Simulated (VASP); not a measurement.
# K2Ti (I4/mmm) in VASP: relaxation of cell and atoms with PBE

Aim: the relaxation of cell and atoms of K2Ti with PBE.

Everything below comes from runs of VASP 6.6.1. Logs are shortened: lines on timing, memory, paths and dates and some standing lists are left out, and cuts for length are marked.

### 1 The cell of the first run

The structure is tetragonal, space group I4/mmm (No. 139). Conventional cell: a = 4.103 Å, b = 4.103 Å, c = 10.064 Å, α = 90.00°, β = 90.00°, γ = 90.00°. Within 4.4 Å of K (site symmetry 4mm) lie 9 K at 3.32 to 4.10 Å and 5 Ti at 3.34 to 3.37 Å. Within 4.4 Å of Ti (site symmetry 4/mmm) lie 10 K at 3.34 to 3.37 Å and 4 Ti at 4.10 Å.

### 2 Relaxation of cell and atoms, PBE

Input file INCAR:

```
SYSTEM = K2Ti
PREC = Accurate
ENCUT = 600
EDIFF = 1E-6
ISMEAR = 0
SIGMA = 0.1
LREAL = .False.
LASPH = .True.
NELM = 80
ALGO = Normal
ISIF = 3
LWAVE = .False.
LCHARG = .False.
GGA = PE
IBRION = 2
NSW = 90
EDIFFG = -0.04
```

Input file KPOINTS:

```
Automatic mesh
0
Gamma
  6 6 6
  0 0 0
```

Input file POSCAR:

```
K2Ti
1.0
   -2.0513497660      2.0513497660      5.0322173947
    2.0513497660     -2.0513497660      5.0322173947
    2.0513497660      2.0513497660     -5.0322173947
K Ti
2 1
Direct
    0.6650000000      0.6650000000      0.0000000000
    0.3350000000      0.3350000000      0.0000000000
    0.0000000000      0.0000000000      0.0000000000
```

Potentials or basis: VASP PAW PBE potentials, release 64 (K_sv, Ti_sv).

Started as:

```console
cat potpaw_PBE.64/K_sv/POTCAR potpaw_PBE.64/Ti_sv/POTCAR > POTCAR
mpirun -np 1 vasp_std > vasp.out
```

OUTCAR:

```text
SYSTEM = K2Ti
   PREC = Accurate
   ENCUT = 600
   EDIFF = 1E-6
   ISMEAR = 0
   LREAL = .False.
   LASPH = .True.
   NELM = 80
   ISIF = 3
   GGA = PE
   IBRION = 2
   NSW = 90
   EDIFFG = -0.04

 ion  position               nearest neighbor table
   1  0.665  0.665  0.000-   2 3.32   3 3.34   3 3.34   3 3.34   3 3.34   2 3.37   2 3.37   2 3.37
                             2 3.37
   2  0.335  0.335  0.000-   1 3.32   3 3.34   3 3.34   3 3.34   3 3.34   1 3.37   1 3.37   1 3.37
                             1 3.37
   3  0.000  0.000  0.000-   1 3.34   1 3.34   1 3.34   2 3.34   1 3.34   2 3.34   2 3.34   2 3.34

  LATTYP: Found a body centered tetragonal cell.
 ALAT       =     4.1026995320
 C/A-ratio  =     2.4531250000

  Lattice vectors:

 A1 = (  -2.0513497660,   2.0513497660,   5.0322173947)
 A2 = (   2.0513497660,  -2.0513497660,   5.0322173947)
 A3 = (   2.0513497660,   2.0513497660,  -5.0322173947)

Analysis of symmetry for initial positions (statically):
=====================================================================
 Subroutine PRICEL returns:
 Original cell was already a primitive cell.

 Routine SETGRP: Setting up the symmetry group for a
 body centered tetragonal supercell.

 Subroutine GETGRP returns: Found 16 space group operations
 (whereof 16 operations were pure point group operations)
 out of a pool of 16 trial point group operations.

The static configuration has the point symmetry D_4h.

Analysis of symmetry for dynamics (positions and initial velocities):
=====================================================================
 Subroutine PRICEL returns:
 Original cell was already a primitive cell.

 Routine SETGRP: Setting up the symmetry group for a
 body centered tetragonal supercell.

 Subroutine GETGRP returns: Found 16 space group operations
 (whereof 16 operations were pure point group operations)
 out of a pool of 16 trial point group operations.

The dynamic configuration has the point symmetry D_4h.

 Subroutine INISYM returns: Found 16 space group operations
 (whereof 16 operations are pure point group operations),
 and found     1 'primitive' translations

----------------------------------------------------------------------------------------

                                     Primitive cell

  volume of cell :      84.7030

  direct lattice vectors                    reciprocal lattice vectors
    -2.051349766  2.051349766  5.032217395     0.000000000  0.243741954  0.099359777
     2.051349766 -2.051349766  5.032217395     0.243741954  0.000000000  0.099359777
     2.051349766  2.051349766 -5.032217395     0.243741954  0.243741954  0.000000000

  length of vectors
     5.808552628  5.808552628  5.808552628     0.263215701  0.263215701  0.344703177

  position of ions in fractional coordinates (direct lattice)
     0.665000000  0.665000000  0.000000000
     0.335000000  0.335000000  0.000000000
     0.000000000  0.000000000  0.000000000

  ion indices of the primitive-cell ions
   primitive index   ion index
                 1           1
                 2           2
                 3           3

----------------------------------------------------------------------------------------

 KPOINTS: Automatic mesh

Automatic generation of k-mesh.
 Grid dimensions read from file:
 generate k-points for:    6    6    6

 Generating k-lattice:

  Cartesian coordinates                     Fractional coordinates (reciprocal lattice)
     0.000000000  0.040623659  0.016559963     0.166666667  0.000000000 -0.000000000
     0.040623659  0.000000000  0.016559963     0.000000000  0.166666667 -0.000000000
     0.040623659  0.040623659  0.000000000     0.000000000  0.000000000  0.166666667

  Length of vectors
     0.043869284  0.043869284  0.057450529

  Shift w.r.t. Gamma in fractional coordinates (k-lattice)
     0.000000000  0.000000000  0.000000000

 Subroutine IBZKPT returns following result:
 ===========================================

 Found     30 irreducible k-points:

 Following reciprocal coordinates:
            Coordinates               Weight
  0.000000  0.000000  0.000000      1.000000
  0.166667  0.000000  0.000000      8.000000
  0.333333 -0.000000  0.000000      8.000000
  0.500000 -0.000000  0.000000      4.000000
  0.166667  0.166667  0.000000      8.000000
  0.333333  0.166667  0.000000     16.000000
[... 16 lines left out ...]
 -0.333333 -0.333333  0.166667      8.000000
 -0.166667 -0.333333  0.166667      8.000000
 [... further k-points ...]
   k-points           NKPTS =     30   k-points in BZ     NKDIM =     30   number of bands    NBANDS=     19
   number of dos      NEDOS =    301   number of ions     NIONS =      3
   total plane-waves  NPLWV = 110592
   dimension x,y,z NGX =    48 NGY =   48 NGZ =   48
   dimension x,y,z NGXF=    96 NGYF=   96 NGZF=   96
   ions per type =               2   1
   NGX,Y,Z   is equivalent  to a cutoff of  13.74, 13.74, 13.74 a.u.
   NGXF,Y,Z  is equivalent  to a cutoff of  27.48, 27.48, 27.48 a.u.
 SYSTEM =  K2Ti
   PREC   = accura    normal or accurate (medium, high low for compatibility)
   ISTART =      0    job   : 0-new  1-cont  2-samecut
   ICHARG =      2    charge: 1-file 2-atom 10-const
   ISPIN  =      1    spin polarized calculation?
   LNONCOLLINEAR =      F non collinear calculations
   LSORBIT =      F    spin-orbit coupling
   LASPH  =      T    aspherical Exc in radial PAW
   ENCUT  =  600.0 eV  44.10 Ry    6.64 a.u.  11.60 11.60 11.60*2*pi/ulx,y,z
   NELM   =     80;   NELMIN=  2; NELMDL= -5     # of ELM steps
   EDIFF  = 0.1E-05   stopping-criterion for ELM
   LREAL  =      F    real-space projection
   EDIFFG = -.4E-01   stopping-criterion for IOM
   NSW    =     90    number of steps for IOM
   IBRION =      2    ionic relax: 0-MD 1-quasi-New 2-CG
   NFREE  =      1    steps in history (QN), initial steepest desc. (CG)
   ISIF   =      3    stress and relaxation
   ISYM   =      2    0-nonsym 1-usesym 2-fastsym
   POTIM  = 0.5000    time-step for ionic-motion
   TEBEG  =    0.0;   TEEND  =   0.0 temperature during run
   PSTRESS=    0.0 pullay stress
   NELECT =      30.0000    total number of electrons
   NUPDOWN=      -1.0000    fix difference up-down
   EMIN   =  10.00;   EMAX   =-10.00  energy-range for DOS
   EFERMI =   0.00;   METHOD = LEGACY
   ISMEAR =     0;   SIGMA  =   0.10  broadening in eV -4-tet -1-fermi 0-gaus
   EFERMI_NEDOS =   21; number of points for ismear=-14 and -15
   IALGO  =     38    algorithm
   IMIX   =      4    mixing-type and parameters
     AMIX     =   0.40;   BMIX     =  1.00
     AMIX_MAG =   1.60;   BMIX_MAG =  1.00
  volume/ion in A,a.u.               =      28.23       190.53
  Fermi-wavevector in a.u.,A,eV,Ry     =   1.158286  2.188842 18.253922  1.341625
  Thomas-Fermi vector in A             =   2.294889
   LORBIT       =      0    0 simple, 1 ext, 2 COOP (PROOUT), +10 PAW based schemes
   GGA     = PE    functional components
   LHFCALC =     F    Hartree Fock is set to
   AEXX    =    0.0000 exact exchange contribution
   IVDW    =     0    specifies the selected vdW correction
   LEPSILON=     F    determine dielectric tensor
   LRPA    =     F    only Hartree local field effects (RPA)
 conjugate gradient relaxation of ions
 non-spin polarized calculation
 Gauss-broadening in eV      SIGMA  =   0.10
  energy-cutoff  :      600.00
  volume of cell :       84.70
 maximum number of plane-waves:      2865
 NGX is ok and might be reduce to    48

--------------------------------------- Ionic step        1  -------------------------------------------

 number of electron      30.0000000 magnetization

 Free energy of the ion-electron system (eV)
  ---------------------------------------------------
  ext. energy  EPLUGINS =         0.00000000
  ---------------------------------------------------
  free energy    TOTEN  =        -5.04454960 eV

  energy without entropy =       -5.01444821  energy(sigma->0) =       -5.02949890

------------------------ aborting loop because EDIFF is reached ----------------------------------------

  FORCE on cell =-STRESS in cart. coord.  units (eV):
  Direction    XX          YY          ZZ          XY          YZ          ZX
  --------------------------------------------------------------------------------------
  -------------------------------------------------------------------------------------
  Total        3.4311893      3.4311893      6.4143764      0.0000000     -0.0000000      0.0000000
  in kB       64.9017552     64.9017552    121.3294429      0.0000000     -0.0000000      0.0000000
  external PRESSURE =      83.7109845 kB  Pullay stress =       0.0000000 kB
[... 92 lines left out ...]
  FREE ENERGIE OF THE ION-ELECTRON SYSTEM (eV)
  ---------------------------------------------------
  free  energy   TOTEN  =        -5.9512258974 eV

  energy  without entropy=       -5.9014815993  energy(sigma->0) =       -5.92635375

 E-fermi :   4.7067     XC(G=0):  -9.4931

 val. band max:        4.6981666814   @ k =  -0.1667  -0.1667   0.1667
 cond. band min:       4.7144717277   @ k =   0.5000   0.5000   0.1667
 fundamental gap:      0.0163050463
 Fermi energy:         4.7066616466

 k-point     1 :       0.0000    0.0000    0.0000
  band No.  band energies     occupation
      1     -51.6993      2.00000
      2     -28.6741      2.00000
      3     -28.6340      2.00000
      4     -28.0326      2.00000
      5     -27.4011      2.00000
      6     -27.4011      2.00000
[... 505 lines left out ...]
      6     -27.3789      2.00000
[... 11 lines left out ...]
     18       6.6973      0.00000
     19       7.1474      0.00000

 [... further k-points ...]

[... ionic steps 4 to 28 ...]

--------------------------------------- Ionic step       29  -------------------------------------------

 number of electron      30.0000014 magnetization

------------------------ aborting loop because EDIFF is reached ----------------------------------------
[... 69 lines left out ...]
--------------------------------------- Ionic step       31  -------------------------------------------

 number of electron      30.0000015 magnetization

 Free energy of the ion-electron system (eV)
  ---------------------------------------------------
  ext. energy  EPLUGINS =         0.00000000
  ---------------------------------------------------
  free energy    TOTEN  =        -6.50855870 eV

  energy without entropy =       -6.47283760  energy(sigma->0) =       -6.49069815

 E-fermi :   1.9182     XC(G=0):  -7.7838

 val. band max:        1.9125340041   @ k =   0.5000   0.5000   0.0000
 cond. band min:       1.9762465770   @ k =   0.3333   0.1667   0.0000
 fundamental gap:      0.0637125729
 Fermi energy:         1.9181514422

 k-point     1 :       0.0000    0.0000    0.0000
  band No.  band energies     occupation
      1     -55.5750      2.00000
      2     -31.9088      2.00000
      3     -31.7510      2.00000
      4     -31.7510      2.00000
      5     -29.5275      2.00000
      6     -29.5184      2.00000
[... 505 lines left out ...]
      6     -29.5076      2.00000
[... 11 lines left out ...]
     18       2.8666      0.00000
     19       2.9122      0.00000

 [... further k-points ...]

------------------------ aborting loop because EDIFF is reached ----------------------------------------

  FORCE on cell =-STRESS in cart. coord.  units (eV):
  Direction    XX          YY          ZZ          XY          YZ          ZX
  --------------------------------------------------------------------------------------
  -------------------------------------------------------------------------------------
  Total        0.0411639      0.0411639     -0.0003131      0.0000000      0.0000000     -0.0000000
  in kB        0.5932782      0.5932782     -0.0045133      0.0000000      0.0000000     -0.0000000
  external PRESSURE =       0.3940144 kB  Pullay stress =       0.0000000 kB
[... 18 lines left out ...]
  FREE ENERGIE OF THE ION-ELECTRON SYSTEM (eV)
  ---------------------------------------------------
  free  energy   TOTEN  =        -6.5085586971 eV

  energy  without entropy=       -6.4728376024  energy(sigma->0) =       -6.49069815

 reached required accuracy - stopping structural energy minimisation
```

Run time: 22 min. Hardware: 1 thread of Intel Xeon 6975P-C (Granite Rapids), shared host; peak memory 0.39 GiB.

What came out:

```
Free energy                           : -6.5086 eV
Relaxed volume                        : 37.06 Å³/atom
Relaxed cell                          : a = 9.222 Å, b = 9.222 Å, c = 9.222 Å, α = 157.88°, β = 157.88°, γ = 31.49°
Space group after relaxing (to 0.1 Å) : I4/mmm (No. 139)
Pressure after relaxing               : 0.0 GPa
Largest force after relaxing          : 0.015 eV/Å
Band gap on the k mesh                : zero (bands 15 and 16 overlap by 0.39 eV)
```

Forces in eV/Å, atoms in the order of the input:
```
K    0.000  0.000  0.015
K    0.000  0.000 -0.015
Ti   0.000  0.000  0.000
```

Final structure:
```
K Ti
1.0
    -1.76946    1.76946    8.87615
     1.76946   -1.76946    8.87615
     1.76946    1.76946   -8.87615
K Ti
2 1
Direct
  0.65013 0.65013 0.00000
  0.34987 0.34987 0.00000
  0.00000 0.00000 0.00000
```

Caveat: the volume moved by over 15 % at a fixed basis, so the end points are rough.

The gap in the log of VASP goes by the Fermi energy; the results here count the filled bands.